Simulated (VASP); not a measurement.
# BaF2 (fluorite type) (Fm-3m) in VASP: electric field gradients with PBE

Aim: the electric field gradients of BaF2 (fluorite type) with PBE.

Program: VASP 6.6.1. These are calculated values, not measurements. Logs are shortened: lines on timing, memory, paths and dates and some standing lists are left out, and cuts for length are marked.

### 1 The cell of the first run

It takes space group Fm-3m (No. 225, cubic). Conventional cell: a = 6.245 Å, b = 6.245 Å, c = 6.245 Å, α = 90.00°, β = 90.00°, γ = 90.00°. Ba (site symmetry m-3m) has 8 F at 2.70 Å within 3.6 Å. Within 3.6 Å of F (site symmetry -43m) lie 4 Ba at 2.70 Å and 6 F at 3.12 Å.

### 2 Electric field gradients, PBE

File INCAR:

```
SYSTEM = BaF2
PREC = Accurate ; ENCUT = 1010
EDIFF = 1E-8 ; ISMEAR = -1
SIGMA = 0.05 ; LREAL = .FALSE.
LASPH = .TRUE. ; NELM = 120
ALGO = Normal ; ISIF = 2
LWAVE = .FALSE. ; LCHARG = .FALSE.
GGA = PE ; LEFG = .TRUE.
NBANDS = 19 ; GGA_COMPAT = .FALSE.
```

File KPOINTS:

```
regular mesh
0
G
  11 11 11
  0 0 0
```

File POSCAR:

```
BaF2
1.0
    0.0000000000      3.1223474310      3.1223474310
    3.1223474310      0.0000000000      3.1223474310
    3.1223474310      3.1223474310      0.0000000000
Ba F
1 2
Direct
    0.0000000000      0.0000000000      0.0000000000
    0.2500000000      0.2500000000      0.2500000000
    0.7500000000      0.7500000000      0.7500000000
```

Potentials or basis: VASP PAW PBE potentials, release 64 (Ba_sv, F_h).

Started as:

```bash
cat potpaw_PBE.64/Ba_sv/POTCAR potpaw_PBE.64/F_h/POTCAR > POTCAR
mpirun -np 1 vasp_std > vasp.out
```

OUTCAR:

```text
SYSTEM = BaF2
   PREC = Accurate
   ENCUT = 1010
   EDIFF = 1E-8
   ISMEAR = -1
   LREAL = .FALSE.
   LASPH = .TRUE.
   NELM = 120
   ISIF = 2
   GGA = PE

 ion  position               nearest neighbor table
   1  0.000  0.000  0.000-   2 2.70   3 2.70   3 2.70   3 2.70   3 2.70   2 2.70   2 2.70   2 2.70

   2  0.250  0.250  0.250-   1 2.70   1 2.70   1 2.70   1 2.70
   3  0.750  0.750  0.750-   1 2.70   1 2.70   1 2.70   1 2.70

  LATTYP: Found a face centered cubic cell.
 ALAT       =     6.2446948620

  Lattice vectors:

 A1 = (   0.0000000000,   3.1223474310,   3.1223474310)
 A2 = (   3.1223474310,   0.0000000000,   3.1223474310)
 A3 = (   3.1223474310,   3.1223474310,   0.0000000000)

Analysis of symmetry for initial positions (statically):
=====================================================================
 Subroutine PRICEL returns:
 Original cell was already a primitive cell.

 Routine SETGRP: Setting up the symmetry group for a
 face centered cubic supercell.

 Subroutine GETGRP returns: Found 48 space group operations
 (whereof 48 operations were pure point group operations)
 out of a pool of 48 trial point group operations.

The static configuration has the point symmetry O_h .

Analysis of symmetry for dynamics (positions and initial velocities):
=====================================================================
 Subroutine PRICEL returns:
 Original cell was already a primitive cell.

 Routine SETGRP: Setting up the symmetry group for a
 face centered cubic supercell.

 Subroutine GETGRP returns: Found 48 space group operations
 (whereof 48 operations were pure point group operations)
 out of a pool of 48 trial point group operations.

The dynamic configuration has the point symmetry O_h .

 Subroutine INISYM returns: Found 48 space group operations
 (whereof 48 operations are pure point group operations),
 and found     1 'primitive' translations

----------------------------------------------------------------------------------------

                                     Primitive cell

  volume of cell :      60.8799

  direct lattice vectors                    reciprocal lattice vectors
     0.000000000  3.122347431  3.122347431    -0.160135927  0.160135927  0.160135927
[... 132 lines left out ...]
  free energy    TOTEN  =       -17.14048047 eV

  energy without entropy =      -17.14048047  energy(sigma->0) =      -17.14048047

 E-fermi :  -0.6833     XC(G=0):  -8.6010

 val. band max:       -1.8779066730   @ k =  -0.1818   0.1818   0.0000
 cond. band min:       4.8018241670   @ k =   0.0000   0.0000   0.0000
 fundamental gap:      6.6797308400
 Fermi energy:        -0.6832603398

 k-point     1 :       0.0000    0.0000    0.0000
  band No.  band energies     occupation
      1     -25.0268      2.00000
      2     -20.7745      2.00000
      3     -20.7520      2.00000
      4      -9.8958      2.00000
      5      -9.8958      2.00000
      6      -9.8958      2.00000
[... 505 lines left out ...]
      6      -9.9731      2.00000
[... 11 lines left out ...]
     18       9.7064      0.00000
     19      12.1297      0.00000

 [... further k-points ...]

------------------------ aborting loop because EDIFF is reached ----------------------------------------

  FORCE on cell =-STRESS in cart. coord.  units (eV):
  Direction    XX          YY          ZZ          XY          YZ          ZX
  --------------------------------------------------------------------------------------
  -------------------------------------------------------------------------------------
  Total        0.4338387      0.4338387      0.4338387     -0.0000000      0.0000000      0.0000000
  in kB       11.4173461     11.4173461     11.4173461     -0.0000000      0.0000000      0.0000000
  external PRESSURE =      11.4173461 kB  Pullay stress =       0.0000000 kB

 VOLUME and BASIS-vectors are now :
 -----------------------------------------------------------------------------
  energy-cutoff  :     1010.00
  volume of cell :       60.88
      direct lattice vectors                 reciprocal lattice vectors
     0.000000000  3.122347431  3.122347431    -0.160135927  0.160135927  0.160135927
     3.122347431  0.000000000  3.122347431     0.160135927 -0.160135927  0.160135927
     3.122347431  3.122347431  0.000000000     0.160135927  0.160135927 -0.160135927

 POSITION                                       TOTAL-FORCE (eV/Angst)
 -----------------------------------------------------------------------------------
      0.00000      0.00000      0.00000         0.000000     -0.000000      0.000000
      1.56117      1.56117      1.56117         0.000000      0.000000      0.000000
      4.68352      4.68352      4.68352        -0.000000     -0.000000     -0.000000
 -----------------------------------------------------------------------------------
    total drift:                               -0.000000     -0.000000      0.000000

  FREE ENERGIE OF THE ION-ELECTRON SYSTEM (eV)
  ---------------------------------------------------
  free  energy   TOTEN  =       -17.1404804710 eV

  energy  without entropy=      -17.1404804710  energy(sigma->0) =      -17.14048047

 Electric field gradients (V/A^2)
---------------------------------------------------------------------
 ion       V_xx      V_yy      V_zz      V_xy      V_xz      V_yz
---------------------------------------------------------------------
   1       0.000    -0.000     0.000    -0.000    -0.000    -0.000
   2      -0.000     0.000     0.000    -0.004    -0.004    -0.004
   3      -0.000     0.000     0.000    -0.004    -0.004    -0.004
---------------------------------------------------------------------

 Electric field gradients after diagonalization (V/A^2)
 (convention: |V_zz| > |V_xx| > |V_yy|)
----------------------------------------------------------------------
 ion       V_xx      V_yy      V_zz     asymmetry (V_yy - V_xx)/ V_zz
----------------------------------------------------------------------
   1       0.000     0.000    -0.000       0.000
   2       0.004     0.004    -0.008       0.000
   3       0.004     0.004    -0.008       0.000
----------------------------------------------------------------------

           NMR quadrupolar parameters

 Cq : quadrupolar parameter    Cq=e*Q*V_zz/h
 eta: asymmetry parameters     (V_yy - V_xx)/ V_zz
 Q  : nuclear electric quadrupole moment in mb (millibarn)
----------------------------------------------------------------------
 ion       Cq(MHz)       eta       Q (mb)
----------------------------------------------------------------------
   1      -0.000       0.000       1.000
   2      -0.000       0.000       1.000
   3      -0.000       0.000       1.000
----------------------------------------------------------------------
```

OSZICAR:

```text
N       E                     dE             d eps       ncg     rms          rms(c)
DAV:   1     0.247734886563E+03    0.24773E+03   -0.18115E+04  2128   0.199E+03
DAV:   2     0.743679340178E+01   -0.24030E+03   -0.22953E+03  3043   0.329E+02
DAV:   3    -0.183509756349E+02   -0.25788E+02   -0.25602E+02  2414   0.112E+02
DAV:   4    -0.188907665298E+02   -0.53979E+00   -0.53864E+00  2878   0.171E+01
DAV:   5    -0.189015843791E+02   -0.10818E-01   -0.10817E-01  2468   0.202E+00    0.866E+00
DAV:   6    -0.171265397781E+02    0.17750E+01   -0.75452E+00  2356   0.213E+01    0.418E+00
DAV:   7    -0.171141531310E+02    0.12387E-01   -0.28235E-01  2304   0.465E+00    0.231E+00
DAV:   8    -0.171314978830E+02   -0.17345E-01   -0.80348E-02  2234   0.359E+00    0.360E-01
DAV:   9    -0.171372749102E+02   -0.57770E-02   -0.92761E-03  2392   0.767E-01    0.159E-01
DAV:  10    -0.171404195739E+02   -0.31447E-02   -0.31152E-03  2267   0.412E-01    0.321E-02
DAV:  11    -0.171404537232E+02   -0.34149E-04   -0.89881E-05  2563   0.774E-02    0.152E-02
DAV:  12    -0.171404795860E+02   -0.25863E-04   -0.31043E-05  2221   0.483E-02    0.316E-03
DAV:  13    -0.171404801073E+02   -0.52123E-06   -0.11559E-06  2648   0.864E-03    0.147E-03
DAV:  14    -0.171404804771E+02   -0.36980E-06   -0.42067E-07  2230   0.590E-03    0.518E-04
DAV:  15    -0.171404804914E+02   -0.14327E-07   -0.13144E-08  2606   0.103E-03    0.284E-04
DAV:  16    -0.171404804682E+02    0.23210E-07   -0.10268E-08  2239   0.946E-04    0.715E-05
DAV:  17    -0.171404804710E+02   -0.28492E-08   -0.37684E-10  1304   0.215E-04
   1 F= -.17140480E+02 E0= -.17140480E+02  d E =-.357517E-10
```

stdout:

```text
POSCAR found type information on POSCAR BaF
 POSCAR found :  2 types and       3 ions
 scaLAPACK will be used
 LDA part: xc-table for (Slater+PW92), standard interpolation
 POSCAR, INCAR and KPOINTS ok, starting setup
 FFT: planning ... GRIDC
 FFT: planning ... GRID_SOFT
 FFT: planning ... GRID
 WAVECAR not read
 entering main loop
ion   1

ion   2

ion   3
```

Wall time 2.7 min (1 thread of Intel Xeon Platinum 8375C at 2.90GHz (Ice Lake), shared host); peak memory 0.41 GiB.

What came out:

```yaml
Free_energy: -17.1405 eV
Pressure: 1.1 GPa
Band_gap_on_the_k_mesh: 6.68 eV (least direct gap 6.74 eV)
Largest_electric_field_gradient_by_atom: under 0.05 V/Å² on every atom
```

Levels at points of the mesh, in eV from the valence-band top:
| k point | band 9 | band 10 | band 11 | band 12 | band 13 | band 14 | band 15 | band 16 |
| --- | --- | --- | --- | --- | --- | --- | --- | --- |
| (0.00, 0.00, 0.00) | -1.43 | -0.06 | -0.06 | -0.06 | 6.68 | 9.11 | 9.11 | 11.22 |

Caveat: spin-orbit coupling is left out, which moves the levels of the heavy elements; an odd mesh through Γ misses points on the zone boundary, where band edges can lie.
